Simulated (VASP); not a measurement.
# Y (Fd-3m) in VASP: notebook, part 2 of 2

VASP 6.6.1.

### Step 3. Relaxation of cell and atoms, PBE

This run uses another cell than the first one, of 33.37 Å³/atom, 0.766 times its volume.

INCAR reads:

```
SYSTEM = Y
PREC = Accurate ; ENCUT = 600
EDIFF = 1E-6 ; ISMEAR = -1
SIGMA = 0.05 ; LREAL = .False.
LASPH = .True. ; NELM = 100
ALGO = Normal ; ISIF = 3
LWAVE = .False. ; LCHARG = .False.
GGA = PE ; IBRION = 2
NSW = 100 ; EDIFFG = -0.005
```

KPOINTS reads:

```
Automatic mesh
0
Gamma
  9 9 9
  0 0 0
```

POSCAR reads:

```
Y
1.0
    0.0000000000      3.2195088072      3.2195088072
    3.2195088072      0.0000000000      3.2195088072
    3.2195088072      3.2195088072      0.0000000000
Y
2
Direct
    0.0000000000      0.0000000000      0.0000000000
    0.2500000000      0.2500000000      0.2500000000
```

Potentials or basis: VASP PAW PBE potentials, release 64 (Y_sv).

Launch:

```
$ cat potpaw_PBE.64/Y_sv/POTCAR > POTCAR
$ mpirun -np 1 vasp_std > vasp.out
```

OUTCAR:

```text
SYSTEM = Y
   PREC = Accurate
   ENCUT = 600
   EDIFF = 1E-6
   ISMEAR = -1
   LREAL = .False.
   LASPH = .True.
   NELM = 100
   ISIF = 3
   GGA = PE
   IBRION = 2
   NSW = 100
   EDIFFG = -0.005

 ion  position               nearest neighbor table
   1  0.000  0.000  0.000-   2 2.79   2 2.79   2 2.79   2 2.79
   2  0.250  0.250  0.250-   1 2.79   1 2.79   1 2.79   1 2.79

  LATTYP: Found a face centered cubic cell.
 ALAT       =     6.4390176144

  Lattice vectors:

 A1 = (   0.0000000000,   3.2195088072,   3.2195088072)
 A2 = (   3.2195088072,   0.0000000000,   3.2195088072)
 A3 = (   3.2195088072,   3.2195088072,   0.0000000000)

Analysis of symmetry for initial positions (statically):
=====================================================================
 Subroutine PRICEL returns:
 Original cell was already a primitive cell.

 Routine SETGRP: Setting up the symmetry group for a
 face centered cubic supercell.

 Subroutine GETGRP returns: Found 48 space group operations
 (whereof 24 operations were pure point group operations)
 out of a pool of 48 trial point group operations.

The static configuration has the point symmetry T_d .
 The point group associated with its full space group is O_h .

Analysis of symmetry for dynamics (positions and initial velocities):
=====================================================================
 Subroutine PRICEL returns:
 Original cell was already a primitive cell.

 Routine SETGRP: Setting up the symmetry group for a
 face centered cubic supercell.

 Subroutine GETGRP returns: Found 48 space group operations
 (whereof 24 operations were pure point group operations)
 out of a pool of 48 trial point group operations.

The dynamic configuration has the point symmetry T_d .
 The point group associated with its full space group is O_h .

 Subroutine INISYM returns: Found 48 space group operations
 (whereof 24 operations are pure point group operations),
 and found     1 'primitive' translations

----------------------------------------------------------------------------------------

                                     Primitive cell

  volume of cell :      66.7419

  direct lattice vectors                    reciprocal lattice vectors
     0.000000000  3.219508807  3.219508807    -0.155303194  0.155303194  0.155303194
     3.219508807  0.000000000  3.219508807     0.155303194 -0.155303194  0.155303194
     3.219508807  3.219508807  0.000000000     0.155303194  0.155303194 -0.155303194

  length of vectors
     4.553073019  4.553073019  4.553073019     0.268993022  0.268993022  0.268993022

  position of ions in fractional coordinates (direct lattice)
     0.000000000  0.000000000  0.000000000
     0.250000000  0.250000000  0.250000000

  ion indices of the primitive-cell ions
   primitive index   ion index
                 1           1
                 2           2

----------------------------------------------------------------------------------------

[... 52 lines left out ...]
   number of dos      NEDOS =    301   number of ions     NIONS =      2
   total plane-waves  NPLWV =  46656
   dimension x,y,z NGX =    36 NGY =   36 NGZ =   36
   dimension x,y,z NGXF=    72 NGYF=   72 NGZF=   72
   ions per type =               2
   NGX,Y,Z   is equivalent  to a cutoff of  13.14, 13.14, 13.14 a.u.
   NGXF,Y,Z  is equivalent  to a cutoff of  26.29, 26.29, 26.29 a.u.
 SYSTEM =  Y
   PREC   = accura    normal or accurate (medium, high low for compatibility)
   ISTART =      0    job   : 0-new  1-cont  2-samecut
   ICHARG =      2    charge: 1-file 2-atom 10-const
   ISPIN  =      1    spin polarized calculation?
   LNONCOLLINEAR =      F non collinear calculations
   LSORBIT =      F    spin-orbit coupling
   LASPH  =      T    aspherical Exc in radial PAW
   ENCUT  =  600.0 eV  44.10 Ry    6.64 a.u.   9.09  9.09  9.09*2*pi/ulx,y,z
   NELM   =    100;   NELMIN=  2; NELMDL= -5     # of ELM steps
   EDIFF  = 0.1E-05   stopping-criterion for ELM
   LREAL  =      F    real-space projection
   EDIFFG = -.5E-02   stopping-criterion for IOM
   NSW    =    100    number of steps for IOM
   IBRION =      2    ionic relax: 0-MD 1-quasi-New 2-CG
   NFREE  =      1    steps in history (QN), initial steepest desc. (CG)
   ISIF   =      3    stress and relaxation
   ISYM   =      2    0-nonsym 1-usesym 2-fastsym
   POTIM  = 0.5000    time-step for ionic-motion
   TEBEG  =    0.0;   TEEND  =   0.0 temperature during run
   PSTRESS=    0.0 pullay stress
   NELECT =      22.0000    total number of electrons
   NUPDOWN=      -1.0000    fix difference up-down
   EMIN   =  10.00;   EMAX   =-10.00  energy-range for DOS
   EFERMI =   0.00;   METHOD = LEGACY
   ISMEAR =    -1;   SIGMA  =   0.05  broadening in eV -4-tet -1-fermi 0-gaus
   EFERMI_NEDOS =   21; number of points for ismear=-14 and -15
   IALGO  =     38    algorithm
   IMIX   =      4    mixing-type and parameters
     AMIX     =   0.40;   BMIX     =  1.00
     AMIX_MAG =   1.60;   BMIX_MAG =  1.00
  volume/ion in A,a.u.               =      33.37       225.20
  Fermi-wavevector in a.u.,A,eV,Ry     =   1.130879  2.137051 17.400316  1.278887
  Thomas-Fermi vector in A             =   2.267577
   LORBIT       =      0    0 simple, 1 ext, 2 COOP (PROOUT), +10 PAW based schemes
   GGA     = PE    functional components
   LHFCALC =     F    Hartree Fock is set to
   AEXX    =    0.0000 exact exchange contribution
   IVDW    =     0    specifies the selected vdW correction
   LEPSILON=     F    determine dielectric tensor
   LRPA    =     F    only Hartree local field effects (RPA)
 conjugate gradient relaxation of ions
 non-spin polarized calculation
  energy-cutoff  :      600.00
  volume of cell :       66.74
 maximum number of plane-waves:      2242
   NGX = 19   NGY = 19   NGZ = 19

--------------------------------------- Ionic step        1  -------------------------------------------

 number of electron      21.9999999 magnetization

 Free energy of the ion-electron system (eV)
  ---------------------------------------------------
  ext. energy  EPLUGINS =         0.00000000
  ---------------------------------------------------
  free energy    TOTEN  =        -8.66662139 eV

  energy without entropy =       -8.62835188  energy(sigma->0) =       -8.64748663

------------------------ aborting loop because EDIFF is reached ----------------------------------------

  FORCE on cell =-STRESS in cart. coord.  units (eV):
  Direction    XX          YY          ZZ          XY          YZ          ZX
  --------------------------------------------------------------------------------------
  -------------------------------------------------------------------------------------
  Total        1.6802044      1.6802044      1.6802044     -0.0000000     -0.0000000      0.0000000
  in kB       40.3342373     40.3342373     40.3342373     -0.0000000     -0.0000000      0.0000000
  external PRESSURE =      40.3342373 kB  Pullay stress =       0.0000000 kB
[... 239 lines left out ...]
--------------------------------------- Ionic step        8  -------------------------------------------

 number of electron      22.0000000 magnetization

 Free energy of the ion-electron system (eV)
  ---------------------------------------------------
  ext. energy  EPLUGINS =         0.00000000
  ---------------------------------------------------
  free energy    TOTEN  =        -8.92614785 eV

  energy without entropy =       -8.89538157  energy(sigma->0) =       -8.91076471

 E-fermi :   1.3397     XC(G=0):  -8.1653

 val. band max:        1.3282151759   @ k =  -0.3333   0.1111   0.0000
 cond. band min:       1.3695668923   @ k =  -0.3333   0.3333   0.0000
 fundamental gap:      0.0413517164
 Fermi energy:         1.3396558182

 k-point     1 :       0.0000    0.0000    0.0000
  band No.  band energies     occupation
      1     -41.9832      2.00000
      2     -41.7124      2.00000
      3     -22.1719      2.00000
      4     -22.1719      2.00000
      5     -22.1719      2.00000
      6     -21.5833      2.00000
      7     -21.5833      2.00000
      8     -21.5833      2.00000
      9      -2.3017      2.00000
     10       1.3077      1.30944
     11       1.3077      1.30944
     12       1.7859      0.00027
     13       1.7859      0.00027
     14       1.7859      0.00027
[... 401 lines left out ...]
      2     -41.8253      2.00000
      3     -22.3025      2.00000
      4     -22.3025      2.00000
      5     -21.9373      2.00000
      6     -21.8362      2.00000
      7     -21.4449      2.00000
      8     -21.4449      2.00000
      9       0.2634      2.00000
     10       0.3491      2.00000
     11       0.8933      1.99973
     12       1.6197      0.00737
     13       1.9395      0.00001
     14       1.9395      0.00001
     15       2.9359      0.00000

 [... further k-points ...]
[... 5 lines left out ...]
  --------------------------------------------------------------------------------------
  -------------------------------------------------------------------------------------
  Total       -0.0092260     -0.0092260     -0.0092260      0.0000000     -0.0000000     -0.0000000
  in kB       -0.1684995     -0.1684995     -0.1684995      0.0000000     -0.0000000     -0.0000000
  external PRESSURE =      -0.1684995 kB  Pullay stress =       0.0000000 kB
[... 17 lines left out ...]
  FREE ENERGIE OF THE ION-ELECTRON SYSTEM (eV)
  ---------------------------------------------------
  free  energy   TOTEN  =        -8.9261478479 eV

  energy  without entropy=       -8.8953815689  energy(sigma->0) =       -8.91076471

 reached required accuracy - stopping structural energy minimisation
```

OSZICAR:

```text
N       E                     dE             d eps       ncg     rms          rms(c)
DAV:   1     0.100283172386E+03    0.10028E+03   -0.12731E+04  1050   0.156E+03
DAV:   2    -0.253849473180E+01   -0.10282E+03   -0.10207E+03  1323   0.312E+02
DAV:   3    -0.876268833808E+01   -0.62242E+01   -0.60530E+01  2078   0.462E+01
[... 90 lines left out ...]
DAV:   3    -0.892576345730E+01    0.10040E-02   -0.10431E-02  1679   0.514E-01    0.126E-01
DAV:   4    -0.892593481435E+01   -0.17136E-03   -0.59509E-04  1327   0.150E-01    0.644E-02
DAV:   5    -0.892611717462E+01   -0.18236E-03   -0.21744E-04  1791   0.722E-02    0.334E-02
DAV:   6    -0.892614768762E+01   -0.30513E-04   -0.68842E-05  1675   0.459E-02    0.662E-03
DAV:   7    -0.892614784791E+01   -0.16028E-06   -0.22067E-06  1048   0.968E-03
   8 F= -.89261478E+01 E0= -.89107647E+01  d E =-.259526E+00
```

Run time: 2.2 min. Hardware: 1 thread of Intel Xeon 6975P-C (Granite Rapids), shared host; peak memory 0.24 GiB.

Results:

- Free energy: -8.9261 eV
- Relaxed volume: 43.86 Å³/atom
- Relaxed cell: a = 4.987 Å, b = 4.987 Å, c = 4.987 Å, α = 60.00°, β = 60.00°, γ = 60.00°
- Space group after relaxing (to 0.05 Å): Fd-3m (No. 227)
- Energy gained by relaxing: 129.8 meV/atom
- Ionic steps: 8
- Pressure after relaxing: 0.0 GPa
- Band gap on the k mesh: zero (band 11 reaches 1.73 eV, above the bottom of band 12 at 1.15 eV)

The path:
```
step  energy change (eV)  largest force (eV/Å)  pressure (GPa)  volume (Å³)
   1              0.0000                0.0000            4.03        66.74
   2             -0.1731                0.0000            2.50        75.19
   3             -0.2161                0.0000           -0.75       101.77
   4             -0.2483                0.0000           -0.52        93.57
   5             -0.2506                0.0000            0.68        82.99
   6             -0.2591                0.0000           -0.14        88.61
   7             -0.2595                0.0000            0.04        87.28
   8             -0.2595                0.0000           -0.02        87.73
```

Final structure:
```
Y
1.0
     0.00000    3.52667    3.52667
     3.52667    0.00000    3.52667
     3.52667    3.52667    0.00000
Y
2
Direct
  0.00000 0.00000 0.00000
  0.25000 0.25000 0.25000
```

Caveat: the volume moved by over 15 % at a fixed basis, so the end points are rough.

### Step 4. Single point, PBE (volume scaled by 0.9405)

INCAR reads:

```
SYSTEM = Y
PREC = Accurate
ENCUT = 520
EDIFF = 1E-6
ISMEAR = -1
SIGMA = 0.05
LREAL = .FALSE.
LASPH = .TRUE.
NELM = 60
ALGO = Normal
ISIF = 2
LWAVE = .FALSE.
LCHARG = .TRUE.
GGA = PE
LELF = .TRUE.
LVHAR = .TRUE.
NBANDS = 18
```

KPOINTS reads:

```
Automatic mesh
0
G
  9 9 9
  0 0 0
```

POSCAR reads:

```
Y
1.0
    0.0000000000      3.4477440488      3.4477440488
    3.4477440488      0.0000000000      3.4477440488
    3.4477440488      3.4477440488      0.0000000000
Y
2
Direct
    0.0000000000      0.0000000000      0.0000000000
    0.2500000000      0.2500000000      0.2500000000
```

Launch:

```
$ cat potpaw_PBE.64/Y_sv/POTCAR > POTCAR
$ mpirun -np 1 vasp_std > vasp.out
```

Wall time 36 s (1 thread of Intel Xeon Platinum 8375C at 2.90GHz (Ice Lake), shared host); peak memory 0.23 GiB.

It converged, with:

```
Free energy            : -8.9127 eV
Pressure               : 0.9 GPa
Band gap on the k mesh : zero (band 11 reaches 1.96 eV, above the bottom of band 12 at 1.34 eV)
```

Levels at points of the mesh, in eV from the Fermi level:
```csv
k point,band 7,band 8,band 9,band 10,band 11,band 12,band 13,band 14,band 15,band 16
"(0.00, 0.00, 0.00)",-22.78,-22.78,-3.69,-0.09,-0.09,0.51,0.51,0.51,2.13,2.13
```

Caveat: the cell differs from its parent crystal (volume scaled by 0.9405).

### Step 5. Single point, PBE (volume scaled by 0.98)

INCAR reads:

```
  ALGO = Normal
  EDIFF = 1E-6
  ENCUT = 520
  GGA = PE
  ISIF = 2
  ISMEAR = -1
  LASPH = T
  LCHARG = T
  LELF = T
  LREAL = F
  LVHAR = T
  LWAVE = F
  NBANDS = 18
  NELM = 80
  PREC = Accurate
  SIGMA = 0.05
```

KPOINTS reads:

```
k-points
0
Gamma
  9 9 9
```

POSCAR reads:

```
Y
1.0
    0.0000000000      3.4953508581      3.4953508581
    3.4953508581      0.0000000000      3.4953508581
    3.4953508581      3.4953508581      0.0000000000
Y
2
Direct
    0.0000000000      0.0000000000      0.0000000000
    0.2500000000      0.2500000000      0.2500000000
```

Launch:

```
$ cat potpaw_PBE.64/Y_sv/POTCAR > POTCAR
$ mpirun -np 1 vasp_std > vasp.out
```

It took 56 s on 1 thread of Intel Xeon Platinum 8375C at 2.90GHz (Ice Lake), shared host; peak memory 0.27 GiB.

It converged, with:

```
Free energy            : -8.9251 eV
Pressure               : 0.3 GPa
Band gap on the k mesh : zero (band 11 reaches 1.82 eV, above the bottom of band 12 at 1.23 eV)
```

Levels at points of the mesh, in eV from the Fermi level:
| k point | band 8 | band 9 | band 10 | band 11 | band 12 | band 13 | band 14 | band 15 |
| --- | --- | --- | --- | --- | --- | --- | --- | --- |
| (0.00, 0.00, 0.00) | -22.87 | -3.66 | -0.05 | -0.05 | 0.47 | 0.47 | 0.47 | 2.04 |

Caveat: the cell differs from its parent crystal (volume scaled by 0.98).

### Step 6. Summary

```csv
task,cell,cutoff (eV),gap on the mesh (eV),pressure (GPa)
single point,"a = 4.977 Å, angles 60.0°, 2 atoms",520,none,0.0
relaxation of cell and atoms,"relaxed from a = 4.553 Å, angles 60.0°, 2 atoms",600,none,0.0
single point,"a = 4.876 Å, angles 60.0°, 2 atoms",520,none,0.9
single point,"a = 4.943 Å, angles 60.0°, 2 atoms",520,none,0.3
```

Alike in all rows: level PBE; potentials or basis VASP PAW PBE potentials, release 64 (Y_sv); no spin polarisation; k mesh 9 × 9 × 9; smearing fermi-dirac 0.05 eV.

Caveats: the volume moved by over 15 % at a fixed basis, so the end points are rough (some runs).

Absolute energies hang on the potentials; compare differences alone.
